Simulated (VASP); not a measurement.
Write the native input for VASP 6.6.1 that does the following.

```
Task                   : electric field gradients
Functional             : PBE
Potentials or basis    : VASP PAW PBE potentials, release 64 (Li_sv, H, S, O)
Cutoff                 : 520 eV
k mesh                 : 3 × 3 × 5
Occupations            : fermi-dirac, width 0.02 eV
Spin                   : no spin polarisation
Dipole correction      : no
Further INCAR settings : LREAL = Auto; ALGO = Normal; EDIFF = 1e-08; NBANDS = 110
```

The structure of LiH3SO5 lies in POSCAR:

```
LiH3SO5
1.0
    8.7785000000      0.0000000000      0.0000000000
    0.0000000000      9.1297000000      0.0000000000
    0.0000000000      0.0000000000      5.2799000000
Li H S O
4 12 4 20
Direct
    0.8216000000      0.9135000000      0.2950000000
    0.1784000000      0.0865000000      0.7950000000
    0.6784000000      0.4135000000      0.7950000000
    0.3216000000      0.5865000000      0.2950000000
    0.0800000000      0.6680000000      0.8170000000
    0.9200000000      0.3320000000      0.3170000000
    0.4200000000      0.1680000000      0.3170000000
    0.5800000000      0.8320000000      0.8170000000
    0.0040000000      0.8040000000      0.7550000000
    0.9960000000      0.1960000000      0.2550000000
    0.4960000000      0.3040000000      0.2550000000
    0.5040000000      0.6960000000      0.7550000000
    0.9270000000      0.6620000000      0.7420000000
    0.0730000000      0.3380000000      0.2420000000
    0.5730000000      0.1620000000      0.2420000000
    0.4270000000      0.8380000000      0.7420000000
    0.7970000000      0.0835300000      0.7901000000
    0.2030000000      0.9164700000      0.2901000000
    0.7030000000      0.5835300000      0.2901000000
    0.2970000000      0.4164700000      0.7901000000
    0.7289000000      0.2185000000      0.6965000000
    0.2711000000      0.7815000000      0.1965000000
    0.7711000000      0.7185000000      0.1965000000
    0.2289000000      0.2815000000      0.6965000000
    0.7500000000      0.9623000000      0.6246000000
    0.2500000000      0.0377000000      0.1246000000
    0.7500000000      0.4623000000      0.1246000000
    0.2500000000      0.5377000000      0.6246000000
    0.7437000000      0.0546000000      0.0498000000
    0.2563000000      0.9454000000      0.5498000000
    0.7563000000      0.5546000000      0.5498000000
    0.2437000000      0.4454000000      0.0498000000
    0.9616000000      0.0973000000      0.7857000000
    0.0384000000      0.9027000000      0.2857000000
    0.5384000000      0.5973000000      0.2857000000
    0.4616000000      0.4027000000      0.7857000000
    0.9993000000      0.7154000000      0.7885000000
    0.0007000000      0.2846000000      0.2885000000
    0.5007000000      0.2154000000      0.2885000000
    0.4993000000      0.7846000000      0.7885000000
```

The input as run:

INCAR

```
SYSTEM = LiH3SO5
PREC     = Accurate       ! precision mode
ENCUT    = 520            ! plane-wave cutoff, eV
EDIFF    = 1E-8           ! SCF threshold, eV
ISMEAR   = -1             ! smearing method
SIGMA    = 0.02           ! smearing width, eV
LREAL    = Auto         
LASPH    = .True.         ! aspherical terms in the spheres
NELM     = 100            ! most SCF steps
ALGO     = Normal         ! electronic algorithm
ISIF     = 2              ! what is computed and relaxed
LWAVE    = .False.        ! write WAVECAR
LCHARG   = .False.        ! write CHGCAR
GGA      = PE             ! functional
LEFG     = .True.       
NBANDS   = 110            ! bands
LUSENCCL = .False.
```

KPOINTS

```
regular mesh
0
Gamma
  3 3 5
  0 0 0
```

Potentials or basis: VASP PAW PBE potentials, release 64 (Li_sv, H, S, O).

The run is started by

```sh
$ cat potpaw_PBE.64/Li_sv/POTCAR potpaw_PBE.64/H/POTCAR potpaw_PBE.64/S/POTCAR potpaw_PBE.64/O/POTCAR > POTCAR
$ mpirun -np 1 vasp_std > vasp.out
```

It gave:

```
Largest force                           : 12.673 eV/Å
Band gap on the k mesh                  : 4.64 eV
Largest electric field gradient by atom : Li +0.3; H +94.4, +106.0, +98.0 (each value once); S -8.8; O +123.6, +122.3, +125.8, +119.9, -182.7 (each value once) V/Å²
```

Caveat: without QUAD_EFG the Cq values of the log hold for a quadrupole moment of 1 mb, not for the nuclei; forces of over 1 eV/Å act on the atoms, so gaps and moduli don't describe the material at rest.

It took 3.2 min on 1 × NVIDIA H100 80GB with 1 thread of AMD EPYC 7R13 Processor (Zen 3) (shared host), peak memory 1.7 GiB.
